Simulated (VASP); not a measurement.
# Sn2HBr3 (Amm2) in VASP: single point with PBE

Aim: the single point of Sn2HBr3 with PBE.

Program: VASP 6.6.1. These are calculated values, not measurements. Logs are shortened: lines on timing, memory, paths and dates and some standing lists are left out, and cuts for length are marked.

## (1) The cell of the first run

The structure is orthorhombic, space group Amm2 (No. 38). Conventional cell: a = 4.837 Å, b = 3.771 Å, c = 18.806 Å, α = 90.00°, β = 90.00°, γ = 90.00°. Within 2.8 Å of Sn (site symmetry mm2) lie 2 H at 2.11 Å. Sn (site symmetry mm2) has 6 Br at 2.88 to 3.13 Å and 2 Sn at 3.77 Å within 3.8 Å. H (site symmetry mm2) has 2 Sn at 2.11 Å within 2.8 Å. Br (site symmetry mm2) has 4 Sn at 2.88 to 3.55 Å and 4 H at 3.48 Å and 4 Br at 3.70 to 3.77 Å within 3.8 Å. Br (site symmetry mm2) has 4 Sn at 3.13 Å and 6 Br at 3.70 to 3.83 Å within 4.1 Å. Br (site symmetry mm2) has 2 H at 3.13 Å and 6 Sn at 3.24 to 4.06 Å and 6 Br at 3.77 to 4.09 Å within 4.1 Å.

The cell was generated, and may not be a known phase.

## (2) Single point, PBE

Input file INCAR:

```
SYSTEM = Sn2HBr3
  PREC = Accurate
  ENCUT = 500
  EDIFF = 1E-6
  ISMEAR = 0
  SIGMA = 0.15
  LREAL = .FALSE.
  LASPH = .TRUE.
  NELM = 120
  ALGO = Normal
  ISIF = 2
  LWAVE = .FALSE.
  LCHARG = .FALSE.
  GGA = PE
  NBANDS = 34
  GGA_COMPAT = .FALSE.
```

Input file KPOINTS:

```
Automatic mesh
0
G
  3 3 3
  0 0 0
```

Input file POSCAR:

```
Sn2HBr3
1.0
    4.8365743831      0.0000000000      0.0000000000
    0.0000000000      1.8856646654      9.4028872869
    0.0000000000     -1.8856646654      9.4028872869
Sn H Br
2 1 3
Direct
    0.0000000000      0.1376044947      0.1376044947
    0.5000000000      0.8913403238      0.8913403238
    0.0000000000      0.6879135099      0.6879135099
    0.5000000000      0.2756246261      0.2756246261
    0.0000000000      0.4247663782      0.4247663782
    0.5000000000      0.5825334072      0.5825334072
```

Potentials or basis: VASP PAW PBE potentials, release 64 (Sn_d, H, Br).

On the command line:

```sh
$ cat potpaw_PBE.64/Sn_d/POTCAR potpaw_PBE.64/H/POTCAR potpaw_PBE.64/Br/POTCAR > POTCAR
$ mpirun -np 1 vasp_std > vasp.out
```

OUTCAR:

```text
SYSTEM = Sn2HBr3
   PREC = Accurate
   ENCUT = 500
   EDIFF = 1E-6
   ISMEAR = 0
   LREAL = .FALSE.
   LASPH = .TRUE.
   NELM = 120
   ISIF = 2
   GGA = PE

 ion  position               nearest neighbor table
   1  0.000  0.138  0.138-   3 2.11   3 2.11   6 3.24   6 3.24   6 3.24   6 3.24
   2  0.500  0.891  0.891-   4 2.88   4 2.88   5 3.13   5 3.13   5 3.13   5 3.13
   3  0.000  0.688  0.688-   1 2.11   1 2.11
   4  0.500  0.276  0.276-   2 2.88   2 2.88
   5  0.000  0.425  0.425-   2 3.13   2 3.13   2 3.13   2 3.13
   6  0.500  0.583  0.583-   1 3.24   1 3.24   1 3.24   1 3.24

  LATTYP: Found a base centered orthorhombic cell.
 ALAT       =     3.7713293308
 B/A-ratio  =     4.9865108359
 C/A-ratio  =     1.2824587722

  Lattice vectors:

 A1 = (   0.0000000000,   1.8856646654,  -9.4028872869)
 A2 = (   0.0000000000,   1.8856646654,   9.4028872869)
 A3 = (   4.8365743831,   0.0000000000,   0.0000000000)

Analysis of symmetry for initial positions (statically):
=====================================================================
 Subroutine PRICEL returns:
 Original cell was already a primitive cell.

 Routine SETGRP: Setting up the symmetry group for a
 base centered orthorhombic supercell.

 Subroutine GETGRP returns: Found  4 space group operations
 (whereof  4 operations were pure point group operations)
 out of a pool of  8 trial point group operations.

The static configuration has the point symmetry C_2v.

Analysis of symmetry for dynamics (positions and initial velocities):
=====================================================================
 Subroutine PRICEL returns:
 Original cell was already a primitive cell.

 Routine SETGRP: Setting up the symmetry group for a
 base centered orthorhombic supercell.

 Subroutine GETGRP returns: Found  4 space group operations
 (whereof  4 operations were pure point group operations)
 out of a pool of  8 trial point group operations.

The dynamic configuration has the point symmetry C_2v.

 Subroutine INISYM returns: Found  4 space group operations
 (whereof  4 operations are pure point group operations),
 and found     1 'primitive' translations

----------------------------------------------------------------------------------------

                                     Primitive cell

  volume of cell :     171.5116

  direct lattice vectors                    reciprocal lattice vectors
     4.836574383  0.000000000  0.000000000     0.206757908  0.000000000  0.000000000
     0.000000000  1.885664665  9.402887287     0.000000000  0.265158492  0.053175156
     0.000000000 -1.885664665  9.402887287     0.000000000 -0.265158492  0.053175156

  length of vectors
     4.836574383  9.590100133  9.590100133     0.206757908  0.270437836  0.270437836

  position of ions in fractional coordinates (direct lattice)
     0.000000000  0.137604495  0.137604495
     0.500000000  0.891340324  0.891340324
     0.000000000  0.687913510  0.687913510
     0.500000000  0.275624626  0.275624626
     0.000000000  0.424766378  0.424766378
     0.500000000  0.582533407  0.582533407

  ion indices of the primitive-cell ions
   primitive index   ion index
                 1           1
                 2           2
                 3           3
                 4           4
                 5           5
                 6           6

----------------------------------------------------------------------------------------

 KPOINTS: Automatic mesh

Automatic generation of k-mesh.
 Grid dimensions read from file:
 generate k-points for:    3    3    3

 Generating k-lattice:

  Cartesian coordinates                     Fractional coordinates (reciprocal lattice)
     0.068919303  0.000000000  0.000000000     0.333333333  0.000000000  0.000000000
     0.000000000  0.088386164  0.017725052     0.000000000  0.333333333 -0.000000000
     0.000000000 -0.088386164  0.017725052     0.000000000 -0.000000000  0.333333333

  Length of vectors
     0.068919303  0.090145945  0.090145945

  Shift w.r.t. Gamma in fractional coordinates (k-lattice)
     0.000000000  0.000000000  0.000000000

 Subroutine IBZKPT returns following result:
 ===========================================

 Found      8 irreducible k-points:

 Following reciprocal coordinates:
            Coordinates               Weight
  0.000000  0.000000  0.000000      1.000000
  0.333333  0.000000  0.000000      2.000000
  0.000000  0.333333  0.000000      4.000000
  0.333333  0.333333  0.000000      8.000000
  0.000000  0.333333  0.333333      2.000000
  0.333333  0.333333  0.333333      4.000000
  0.000000 -0.333333  0.333333      2.000000
  0.333333 -0.333333  0.333333      4.000000
   k-points           NKPTS =      8   k-points in BZ     NKDIM =      8   number of bands    NBANDS=     34
   number of dos      NEDOS =    301   number of ions     NIONS =      6
   total plane-waves  NPLWV = 176400
   dimension x,y,z NGX =    36 NGY =   70 NGZ =   70
   dimension x,y,z NGXF=    72 NGYF=  140 NGZF=  140
   ions per type =               2   1   3
   NGX,Y,Z   is equivalent  to a cutoff of  12.37, 12.13, 12.13 a.u.
   NGXF,Y,Z  is equivalent  to a cutoff of  24.75, 24.27, 24.27 a.u.
 SYSTEM =  Sn2HBr3
   PREC   = accura    normal or accurate (medium, high low for compatibility)
   ISTART =      0    job   : 0-new  1-cont  2-samecut
   ICHARG =      2    charge: 1-file 2-atom 10-const
   ISPIN  =      1    spin polarized calculation?
   LNONCOLLINEAR =      F non collinear calculations
   LSORBIT =      F    spin-orbit coupling
   LASPH  =      T    aspherical Exc in radial PAW
   ENCUT  =  500.0 eV  36.75 Ry    6.06 a.u.   8.82 17.48 17.48*2*pi/ulx,y,z
   NELM   =    120;   NELMIN=  2; NELMDL= -5     # of ELM steps
   EDIFF  = 0.1E-05   stopping-criterion for ELM
   LREAL  =      F    real-space projection
   EDIFFG = 0.1E-04   stopping-criterion for IOM
   NSW    =      0    number of steps for IOM
   IBRION =     -1    ionic relax: 0-MD 1-quasi-New 2-CG
   NFREE  =      0    steps in history (QN), initial steepest desc. (CG)
   ISIF   =      2    stress and relaxation
   ISYM   =      2    0-nonsym 1-usesym 2-fastsym
   POTIM  = 0.5000    time-step for ionic-motion
   TEBEG  =    0.0;   TEEND  =   0.0 temperature during run
   PSTRESS=    0.0 pullay stress
   NELECT =      50.0000    total number of electrons
   NUPDOWN=      -1.0000    fix difference up-down
   EMIN   =  10.00;   EMAX   =-10.00  energy-range for DOS
   EFERMI =   0.00;   METHOD = LEGACY
   ISMEAR =     0;   SIGMA  =   0.15  broadening in eV -4-tet -1-fermi 0-gaus
   EFERMI_NEDOS =   21; number of points for ismear=-14 and -15
   IALGO  =     38    algorithm
   IMIX   =      4    mixing-type and parameters
     AMIX     =   0.40;   BMIX     =  1.00
     AMIX_MAG =   1.60;   BMIX_MAG =  1.00
  volume/ion in A,a.u.               =      28.59       192.90
  Fermi-wavevector in a.u.,A,eV,Ry     =   1.085510  2.051316 16.032166  1.178331
  Thomas-Fermi vector in A             =   2.221625
   LORBIT       =      0    0 simple, 1 ext, 2 COOP (PROOUT), +10 PAW based schemes
   GGA     = PE    functional components
   LHFCALC =     F    Hartree Fock is set to
   AEXX    =    0.0000 exact exchange contribution
   IVDW    =     0    specifies the selected vdW correction
   LEPSILON=     F    determine dielectric tensor
   LRPA    =     F    only Hartree local field effects (RPA)
 non-spin polarized calculation
 Gauss-broadening in eV      SIGMA  =   0.15
  energy-cutoff  :      500.00
  volume of cell :      171.51
 maximum number of plane-waves:      4366
 NGX is ok and might be reduce to    36
   NGX = 17   NGY = 35   NGZ = 35

 number of electron      49.9999996 magnetization

 Free energy of the ion-electron system (eV)
  ---------------------------------------------------
  ext. energy  EPLUGINS =         0.00000000
  ---------------------------------------------------
  free energy    TOTEN  =       -18.26504753 eV

  energy without entropy =      -18.26492086  energy(sigma->0) =      -18.26498420

 E-fermi :   3.4341     XC(G=0):  -8.4432

 val. band max:        3.0851754913   @ k =   0.3333   0.3333   0.3333
 cond. band min:       3.7880637253   @ k =   0.0000   0.3333   0.0000
 fundamental gap:      0.7028882340
 Fermi energy:         3.4341371524

 k-point     1 :       0.0000    0.0000    0.0000
  band No.  band energies     occupation
      1     -19.4370      2.00000
      2     -19.4002      2.00000
      3     -19.3996      2.00000
      4     -19.3993      2.00000
      5     -19.3836      2.00000
      6     -18.4633      2.00000
[... 26 lines left out ...]
     33       8.9152      0.00000
     34       9.4070      0.00000

 k-point     2 :       0.3333    0.0000    0.0000
  band No.  band energies     occupation
      1     -19.4353      2.00000
      2     -19.4012      2.00000
      3     -19.4004      2.00000
      4     -19.3973      2.00000
      5     -19.3835      2.00000
      6     -18.4607      2.00000
[... 26 lines left out ...]
     33       9.2438      0.00000
     34       9.5319      0.00000

 k-point     3 :       0.0000    0.3333    0.0000
  band No.  band energies     occupation
      1     -19.4149      2.00000
      2     -19.4123      2.00000
      3     -19.4015      2.00000
      4     -19.3989      2.00000
      5     -19.3815      2.00000
      6     -18.4588      2.00000
[... 26 lines left out ...]
     33       9.7361      0.00000
     34      10.2716      0.00000

 k-point     4 :       0.3333    0.3333    0.0000
  band No.  band energies     occupation
      1     -19.4164      2.00000
      2     -19.4123      2.00000
      3     -19.4012      2.00000
      4     -19.3995      2.00000
      5     -19.3812      2.00000
      6     -18.4567      2.00000
[... 26 lines left out ...]
     33       9.7691      0.00000
     34      10.0786      0.00000

 k-point     5 :       0.0000    0.3333    0.3333
  band No.  band energies     occupation
      1     -19.4370      2.00000
      2     -19.4002      2.00000
      3     -19.3996      2.00000
      4     -19.3993      2.00000
      5     -19.3836      2.00000
      6     -18.4633      2.00000
[... 26 lines left out ...]
     33       8.8154      0.00000
     34       9.7337      0.00000

 k-point     6 :       0.3333    0.3333    0.3333
  band No.  band energies     occupation
      1     -19.4353      2.00000
      2     -19.4012      2.00000
      3     -19.4004      2.00000
      4     -19.3973      2.00000
      5     -19.3835      2.00000
      6     -18.4607      2.00000
[... 26 lines left out ...]
     33       9.4527      0.00000
     34       9.8309      0.00000

 k-point     7 :       0.0000   -0.3333    0.3333
  band No.  band energies     occupation
      1     -19.4149      2.00000
      2     -19.4123      2.00000
      3     -19.4015      2.00000
      4     -19.3989      2.00000
      5     -19.3815      2.00000
      6     -18.4588      2.00000
[... 26 lines left out ...]
     33       9.7070      0.00000
     34      10.2701      0.00000

 k-point     8 :       0.3333   -0.3333    0.3333
  band No.  band energies     occupation
      1     -19.4164      2.00000
      2     -19.4123      2.00000
      3     -19.4012      2.00000
      4     -19.3995      2.00000
      5     -19.3812      2.00000
      6     -18.4567      2.00000
[... 26 lines left out ...]
     33       9.7672      0.00000
     34      10.3990      0.00000

------------------------ aborting loop because EDIFF is reached ----------------------------------------

  FORCE on cell =-STRESS in cart. coord.  units (eV):
  Direction    XX          YY          ZZ          XY          YZ          ZX
  --------------------------------------------------------------------------------------
  -------------------------------------------------------------------------------------
  Total       -0.2960937     -0.5751559     -0.0284813      0.0000000      0.0000000      0.0000000
  in kB       -2.7659623     -5.3728242     -0.2660583      0.0000000      0.0000000      0.0000000
  external PRESSURE =      -2.8016149 kB  Pullay stress =       0.0000000 kB

 VOLUME and BASIS-vectors are now :
 -----------------------------------------------------------------------------
  energy-cutoff  :      500.00
  volume of cell :      171.51
      direct lattice vectors                 reciprocal lattice vectors
     4.836574383  0.000000000  0.000000000     0.206757908  0.000000000  0.000000000
     0.000000000  1.885664665  9.402887287     0.000000000  0.265158492  0.053175156
     0.000000000 -1.885664665  9.402887287     0.000000000 -0.265158492  0.053175156

 POSITION                                       TOTAL-FORCE (eV/Angst)
 -----------------------------------------------------------------------------------
      0.00000      0.00000      2.58776         0.000000      0.000000      0.016795
      2.41829      0.00000     16.76235         0.000000      0.000000      0.015855
      0.00000      0.00000     12.93675         0.000000      0.000000     -0.029855
      2.41829      0.00000      5.18333         0.000000      0.000000     -0.005806
      0.00000      0.00000      7.98806         0.000000      0.000000     -0.022032
      2.41829      0.00000     10.95499         0.000000      0.000000      0.025043
 -----------------------------------------------------------------------------------
    total drift:                                0.000000     -0.000000     -0.000011

  FREE ENERGIE OF THE ION-ELECTRON SYSTEM (eV)
  ---------------------------------------------------
  free  energy   TOTEN  =       -18.2650475298 eV

  energy  without entropy=      -18.2649208617  energy(sigma->0) =      -18.26498420
```

It took 47 s on 1 thread of Intel Xeon (Emerald Rapids), shared host; peak memory 0.43 GiB.

Results:

* Free energy: -18.2650 eV
* Pressure: -0.3 GPa
* Largest force: 0.030 eV/Å
* Band gap on the k mesh: 0.70 eV (least direct gap 1.13 eV)

Forces in eV/Å, atoms in the order of the input:
```
Sn   0.000  0.000  0.017
Sn   0.000  0.000  0.016
H    0.000  0.000 -0.030
Br   0.000  0.000 -0.006
Br   0.000  0.000 -0.022
Br   0.000  0.000  0.025
```

Stress tensor (GPa, compression positive):
```
-0.28  0.00  0.00
 0.00 -0.54  0.00
 0.00  0.00 -0.03
```

Caveat: the k points lie up to 0.57 Å⁻¹ apart; semilocal functionals underestimate gaps, and a narrow one can read as zero; spin-orbit coupling is left out, which moves the levels of the heavy elements.
